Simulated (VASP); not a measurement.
# TaN (P-6m2) in VASP: single point with PBEsol+U

Aim: the single point of TaN with PBEsol+U.

Everything below comes from runs of VASP 6.6.1. Logs are shortened: lines on timing, memory, paths and dates and some standing lists are left out, and cuts for length are marked.

## Step 1: The cell of the first run

Symmetry: P-6m2, No. 187, hexagonal system. The conventional cell has a = 2.938 Å, b = 2.938 Å, c = 2.883 Å, α = 90.00°, β = 90.00°, γ = 120.00°. Within 3.0 Å of Ta (site symmetry -6m2) lie 6 N at 2.23 Å and 8 Ta at 2.88 to 2.94 Å. Within 3.0 Å of N (site symmetry -6m2) lie 6 Ta at 2.23 Å and 8 N at 2.88 to 2.94 Å.

## Step 2: Single point, PBEsol+U, collinear spin

The input, INCAR:

```
PREC     = Accurate       # precision mode
ENCUT    = 700            # plane-wave cutoff, eV
EDIFF    = 1E-6           # SCF threshold, eV
ISMEAR   = 0              # smearing method
SIGMA    = 0.05           # smearing width, eV
LREAL    = F              # projectors in reciprocal space
LASPH    = T              # aspherical terms in the spheres
NELM     = 200            # most SCF steps
ALGO     = Normal         # electronic algorithm
ISIF     = 2              # what is computed and relaxed
LWAVE    = F              # write WAVECAR
LCHARG   = F              # write CHGCAR
ISPIN    = 2              # spin polarisation
MAGMOM   = 2 -2 0 0       # initial moments
LORBIT   = 11             # projections on sites
LMAXMIX  = 4              # l up to which the mixer works
LDAU     = T              # DFT+U
LDAUTYPE = 1            
LDAUL    = 2 -1           # shell
LDAUU    = 8 0            # U, eV
LDAUJ    = 0.5 0        
LDAUPRINT= 1            
GGA      = PS             # functional
NBANDS   = 30             # bands
GGA_COMPAT= F
```

The input, KPOINTS:

```
Automatic mesh
0
Gamma
  7 7 7
```

The input, POSCAR:

```
TaN
1.0
    2.9380011100      0.0000000000      0.0000000000
   -2.9380011000      5.0887672000      0.0000000000
    0.0000000000      0.0000000000      2.8830022100
Ta N
2 2
Direct
    0.3333333333      0.3333333334      0.5000000000
    0.3333333333      0.8333333333      0.5000000000
    0.0000000000      0.0000000000      0.0000000000
    0.0000000000      0.5000000000      0.0000000000
```

Potentials or basis: VASP PAW PBE potentials, release 64 (Ta_sv_GW, N).

Started as:

```bash
$ cat potpaw_PBE.64/Ta_sv_GW/POTCAR potpaw_PBE.64/N/POTCAR > POTCAR
$ mpirun -np 1 vasp_std > vasp.out
```

OUTCAR:

```text
PREC = Accurate
   ENCUT = 700
   EDIFF = 1E-6
   ISMEAR = 0
   LREAL = F
   LASPH = T
   NELM = 200
   ISIF = 2
   ISPIN = 2
   LORBIT = 11
   GGA = PS

 ion  position               nearest neighbor table
   1  0.333  0.333  0.500-   4 2.23   4 2.23   4 2.23   4 2.23   3 2.23   3 2.23   2 2.94   2 2.94
                             2 2.94   2 2.94
   2  0.333  0.833  0.500-   3 2.23   3 2.23   4 2.23   4 2.23   3 2.23   3 2.23   1 2.94   1 2.94
                             1 2.94   1 2.94
   3  0.000  0.000  0.000-   2 2.23   2 2.23   2 2.23   2 2.23   1 2.23   1 2.23
   4  0.000  0.500  0.000-   1 2.23   1 2.23   2 2.23   2 2.23   1 2.23   1 2.23

  LATTYP: Found a simple orthorhombic cell.
 ALAT       =     2.8830022100
 B/A-ratio  =     1.0190769538
 C/A-ratio  =     1.7650930625

  Lattice vectors:

 A1 = (   0.0000000000,   0.0000000000,   2.8830022100)
 A2 = (   2.9380011100,   0.0000000000,   0.0000000000)
 A3 = (   0.0000000100,   5.0887672000,   0.0000000000)

Analysis of symmetry for initial positions (statically):
=====================================================================
 Subroutine PRICEL returns following result:

  LATTYP: Found a hexagonal cell.
 ALAT       =     2.9380011100
 C/A-ratio  =     0.9812801636
[... 12 lines left out ...]
 Subroutine GETGRP returns: Found  4 space group operations
 (whereof  4 operations were pure point group operations)
 out of a pool of  8 trial point group operations.

The static configuration has the point symmetry C_2v.

Analysis of symmetry for dynamics (positions and initial velocities):
=====================================================================
 Subroutine PRICEL returns following result:

  LATTYP: Found a hexagonal cell.
 ALAT       =     2.9380011100
 C/A-ratio  =     0.9812801636
[... 12 lines left out ...]
 Subroutine GETGRP returns: Found  4 space group operations
 (whereof  4 operations were pure point group operations)
 out of a pool of  8 trial point group operations.

The dynamic configuration has the point symmetry C_2v.

Analysis of structural, dynamic, and magnetic symmetry:
=====================================================================
 Subroutine PRICEL returns following result:

  LATTYP: Found a hexagonal cell.
 ALAT       =     2.9380011100
 C/A-ratio  =     0.9812801636
[... 12 lines left out ...]
 Subroutine GETGRP returns: Found  4 space group operations
 (whereof  4 operations were pure point group operations)
 out of a pool of  8 trial point group operations.

The overall configuration has the point symmetry C_2v.

 Subroutine INISYM returns: Found  4 space group operations
 (whereof  4 operations are pure point group operations),
 and found     2 'primitive' translations

----------------------------------------------------------------------------------------

                                     Primitive cell

  volume of cell :      21.5516

  direct lattice vectors                    reciprocal lattice vectors
     2.938001110  0.000000000  0.000000000     0.340367468  0.196511249  0.000000000
    -1.469000550  2.544383601  0.000000000     0.000000000  0.393022499  0.000000000
     0.000000000  0.000000000  2.883002210     0.000000000  0.000000000  0.346860643

  length of vectors
     2.938001110  2.938001110  2.883002210     0.393022499  0.393022499  0.346860643

  position of ions in fractional coordinates (direct lattice)
     0.333333333  0.666666667  0.500000000
     0.000000000  1.000000000  0.000000000

  ion indices of the primitive-cell ions
   primitive index   ion index
                 1           1
                 2           4

----------------------------------------------------------------------------------------

[... 102 lines left out ...]
   LEPSILON=     F    determine dielectric tensor
   LRPA    =     F    only Hartree local field effects (RPA)
 spin polarized calculation
 Gauss-broadening in eV      SIGMA  =   0.05
  energy-cutoff  :      700.00
  volume of cell :       43.10
 maximum number of plane-waves:      1828
 NGX is ok and might be reduce to    28

 number of electron      35.9999999 magnetization      -0.0000000

atom =   1  type =  1  l = 2

 onsite density matrix

spin component  1

  0.2325 -0.0000 -0.0000 -0.0000 -0.0000
 -0.0000  0.1528  0.0000  0.0000  0.0000
 -0.0000  0.0000  0.2977 -0.0000 -0.0000
 -0.0000  0.0000 -0.0000  0.1526  0.0000
 -0.0000  0.0000 -0.0000  0.0000  0.2360

spin component  2

  0.2325 -0.0000 -0.0000 -0.0000 -0.0000
 -0.0000  0.1528  0.0000  0.0000  0.0000
 -0.0000  0.0000  0.2977 -0.0000 -0.0000
 -0.0000  0.0000 -0.0000  0.1526  0.0000
 -0.0000  0.0000 -0.0000  0.0000  0.2360

 occupancies and eigenvectors

  o =  0.1526  v =  0.0000 -0.0000 -0.0000  1.0000 -0.0000  0.0000  0.0000  0.0000  0.0000  0.0000      0.0000  0.0000  0.0000  0.0000  0.0000  0.0000  0.0000  0.0000  0.0000  0.0000
  o =  0.1526  v =  0.0000  0.0000  0.0000  0.0000  0.0000  0.0000 -0.0000 -0.0000  1.0000 -0.0000      0.0000  0.0000  0.0000  0.0000  0.0000  0.0000  0.0000  0.0000  0.0000  0.0000
  o =  0.1528  v = -0.0000 -1.0000 -0.0000 -0.0000  0.0000  0.0000  0.0000  0.0000  0.0000  0.0000      0.0000  0.0000  0.0000  0.0000  0.0000  0.0000  0.0000  0.0000  0.0000  0.0000
  o =  0.1528  v =  0.0000  0.0000  0.0000  0.0000  0.0000 -0.0000 -1.0000 -0.0000 -0.0000  0.0000      0.0000  0.0000  0.0000  0.0000  0.0000  0.0000  0.0000  0.0000  0.0000  0.0000
  o =  0.2325  v = -1.0000  0.0000 -0.0000  0.0000 -0.0000  0.0000  0.0000  0.0000  0.0000  0.0000      0.0000  0.0000  0.0000  0.0000  0.0000  0.0000  0.0000  0.0000  0.0000  0.0000
  o =  0.2325  v =  0.0000  0.0000  0.0000  0.0000  0.0000 -1.0000  0.0000 -0.0000  0.0000 -0.0000      0.0000  0.0000  0.0000  0.0000  0.0000  0.0000  0.0000  0.0000  0.0000  0.0000
  o =  0.2360  v = -0.0000  0.0000  0.0007  0.0000  1.0000  0.0000  0.0000  0.0000  0.0000  0.0000      0.0000  0.0000  0.0000  0.0000  0.0000  0.0000  0.0000  0.0000  0.0000  0.0000
  o =  0.2360  v =  0.0000  0.0000  0.0000  0.0000  0.0000 -0.0000  0.0000  0.0006  0.0000  1.0000      0.0000  0.0000  0.0000  0.0000  0.0000  0.0000  0.0000  0.0000  0.0000  0.0000
  o =  0.2977  v =  0.0000  0.0000 -1.0000  0.0000  0.0007  0.0000  0.0000  0.0000  0.0000  0.0000      0.0000  0.0000  0.0000  0.0000  0.0000  0.0000  0.0000  0.0000  0.0000  0.0000
  o =  0.2977  v =  0.0000  0.0000  0.0000  0.0000  0.0000  0.0000  0.0000 -1.0000  0.0000  0.0006      0.0000  0.0000  0.0000  0.0000  0.0000  0.0000  0.0000  0.0000  0.0000  0.0000

atom =   2  type =  1  l = 2

 onsite density matrix

spin component  1

  0.2325 -0.0000 -0.0000 -0.0000 -0.0000
 -0.0000  0.1528  0.0000  0.0000  0.0000
 -0.0000  0.0000  0.2977  0.0000 -0.0000
 -0.0000  0.0000  0.0000  0.1526  0.0000
 -0.0000  0.0000 -0.0000  0.0000  0.2360

spin component  2

  0.2325 -0.0000 -0.0000 -0.0000 -0.0000
 -0.0000  0.1528  0.0000  0.0000  0.0000
 -0.0000  0.0000  0.2977  0.0000 -0.0000
 -0.0000  0.0000  0.0000  0.1526  0.0000
 -0.0000  0.0000 -0.0000  0.0000  0.2360

 occupancies and eigenvectors

  o =  0.1526  v =  0.0000  0.0000  0.0000  0.0000  0.0000  0.0000 -0.0000  0.0000  1.0000 -0.0000      0.0000  0.0000  0.0000  0.0000  0.0000  0.0000  0.0000  0.0000  0.0000  0.0000
  o =  0.1526  v =  0.0000 -0.0000 -0.0000  1.0000 -0.0000  0.0000  0.0000  0.0000  0.0000  0.0000      0.0000  0.0000  0.0000  0.0000  0.0000  0.0000  0.0000  0.0000  0.0000  0.0000
  o =  0.1528  v =  0.0000  0.0000  0.0000  0.0000  0.0000 -0.0000 -1.0000 -0.0000 -0.0000 -0.0000      0.0000  0.0000  0.0000  0.0000  0.0000  0.0000  0.0000  0.0000  0.0000  0.0000
  o =  0.1528  v = -0.0000 -1.0000 -0.0000 -0.0000 -0.0000  0.0000  0.0000  0.0000  0.0000  0.0000      0.0000  0.0000  0.0000  0.0000  0.0000  0.0000  0.0000  0.0000  0.0000  0.0000
  o =  0.2325  v =  0.0000  0.0000  0.0000  0.0000  0.0000 -1.0000  0.0000 -0.0000  0.0000 -0.0000      0.0000  0.0000  0.0000  0.0000  0.0000  0.0000  0.0000  0.0000  0.0000  0.0000
  o =  0.2325  v = -1.0000  0.0000 -0.0000  0.0000 -0.0000  0.0000  0.0000  0.0000  0.0000  0.0000      0.0000  0.0000  0.0000  0.0000  0.0000  0.0000  0.0000  0.0000  0.0000  0.0000
  o =  0.2360  v =  0.0000  0.0000  0.0000  0.0000  0.0000 -0.0000 -0.0000  0.0007  0.0000  1.0000      0.0000  0.0000  0.0000  0.0000  0.0000  0.0000  0.0000  0.0000  0.0000  0.0000
  o =  0.2360  v = -0.0000 -0.0000  0.0006  0.0000  1.0000  0.0000  0.0000  0.0000  0.0000  0.0000      0.0000  0.0000  0.0000  0.0000  0.0000  0.0000  0.0000  0.0000  0.0000  0.0000
  o =  0.2977  v =  0.0000  0.0000  0.0000  0.0000  0.0000  0.0000  0.0000 -1.0000 -0.0000  0.0007      0.0000  0.0000  0.0000  0.0000  0.0000  0.0000  0.0000  0.0000  0.0000  0.0000
  o =  0.2977  v =  0.0000 -0.0000 -1.0000 -0.0000  0.0006  0.0000  0.0000  0.0000  0.0000  0.0000      0.0000  0.0000  0.0000  0.0000  0.0000  0.0000  0.0000  0.0000  0.0000  0.0000

 number of electron      35.9999999 magnetization       0.0000000

 Free energy of the ion-electron system (eV)
  ---------------------------------------------------
  ext. energy  EPLUGINS =         0.00000000
  ---------------------------------------------------
  free energy    TOTEN  =       -39.61139031 eV

  energy without entropy =      -39.61107243  energy(sigma->0) =      -39.61123137

 E-fermi :  13.5389     XC(G=0): -13.8812

 val. band max:       13.5296326277   @ k =   0.0000   0.0000   0.4286
 cond. band min:      13.5481550432   @ k =   0.0000   0.0000   0.4286
 fundamental gap:      0.0185224156
 Fermi energy:        13.5388937681

 spin component 1

 k-point     1 :       0.0000    0.0000    0.0000
  band No.  band energies     occupation
      1     -56.8025      1.00000
      2     -56.7280      1.00000
      3     -23.7908      1.00000
      4     -23.0213      1.00000
      5     -23.0168      1.00000
      6     -22.8839      1.00000
[... 1577 lines left out ...]
     29      23.9455      0.00000
     30      25.0927      0.00000

 [... further k-points ...]

------------------------ aborting loop because EDIFF is reached ----------------------------------------

  FORCE on cell =-STRESS in cart. coord.  units (eV):
  Direction    XX          YY          ZZ          XY          YZ          ZX
  --------------------------------------------------------------------------------------
  -------------------------------------------------------------------------------------
  Total        5.3973098      5.6209556      6.2324663      0.0000000      0.0000000     -0.0000000
  in kB      200.6219346    208.9350141    231.6653089      0.0000004      0.0000000     -0.0000000
  external PRESSURE =     213.7407525 kB  Pullay stress =       0.0000000 kB

 VOLUME and BASIS-vectors are now :
 -----------------------------------------------------------------------------
  energy-cutoff  :      700.00
  volume of cell :       43.10
      direct lattice vectors                 reciprocal lattice vectors
     2.938001110  0.000000000  0.000000000     0.340367468  0.196511249  0.000000000
    -2.938001100  5.088767200  0.000000000     0.000000000  0.196511249  0.000000000
     0.000000000  0.000000000  2.883002210     0.000000000  0.000000000  0.346860643

 POSITION                                       TOTAL-FORCE (eV/Angst)
 -----------------------------------------------------------------------------------
      0.00000      1.69626      1.44150        -0.000000     -0.006711     -0.000000
     -1.46900      4.24064      1.44150        -0.000000     -0.006711     -0.000000
      0.00000      0.00000      0.00000         0.000000      0.006711      0.000000
     -1.46900      2.54438      0.00000         0.000000      0.006711      0.000000
 -----------------------------------------------------------------------------------
    total drift:                               -0.000001      0.000066      0.000000

  FREE ENERGIE OF THE ION-ELECTRON SYSTEM (eV)
  ---------------------------------------------------
  free  energy   TOTEN  =       -39.6113903143 eV

  energy  without entropy=      -39.6110724328  energy(sigma->0) =      -39.61123137

 total charge

# of ion       s       p       d       f       tot
--------------------------------------------------
    1        3.323   6.081   2.101   0.114  11.619
    2        3.323   6.081   2.101   0.114  11.619
    3        1.217   2.524   0.000   0.000   3.741
    4        1.217   2.524   0.000   0.000   3.741
--------------------------------------------------
tot          9.081  17.209   4.203   0.227  30.720

 magnetization (x)

# of ion       s       p       d       f       tot
--------------------------------------------------
    1       -0.000  -0.000  -0.000  -0.000  -0.000
    2        0.000   0.000   0.000   0.000   0.000
    3       -0.000  -0.000   0.000   0.000  -0.000
    4        0.000   0.000   0.000   0.000   0.000
--------------------------------------------------
tot          0.000   0.000   0.000   0.000   0.000
```

It took 4.2 min on 1 thread of Intel Xeon Platinum 8375C at 2.90GHz (Ice Lake), shared host; peak memory 0.37 GiB.

Results:

```
Free energy                                           : -39.6114 eV
Pressure                                              : 21.4 GPa
Largest force                                         : 0.007 eV/Å
Band gap on the k mesh                                : 0.02 eV
Net moment                                            : 0.00 μB per cell
Valence electrons inside the program's atomic spheres : Ta 11.62; N 3.74
```

Forces on the atoms (eV/Å):
```
Ta   0.000 -0.007  0.000
Ta   0.000 -0.007  0.000
N    0.000  0.007  0.000
N    0.000  0.007  0.000
```

Eigenvalues of the final occupation matrices:
| site | spin | trace | eigenvalues |
| --- | --- | --- | --- |
| site 1 d | 1 | 1.07 | 0.15 0.15 0.23 0.24 0.30 |
| site 1 d | 2 | 1.07 | 0.15 0.15 0.23 0.24 0.30 |
| site 2 d | 1 | 1.07 | 0.15 0.15 0.23 0.24 0.30 |
| site 2 d | 2 | 1.07 | 0.15 0.15 0.23 0.24 0.30 |

Caveat: the cell stands under pressure; the PAW data sets were made with another functional, which shifts forces and pressure a little; spin-orbit coupling is left out, which moves the levels of the heavy elements. A k mesh can miss the band edges.
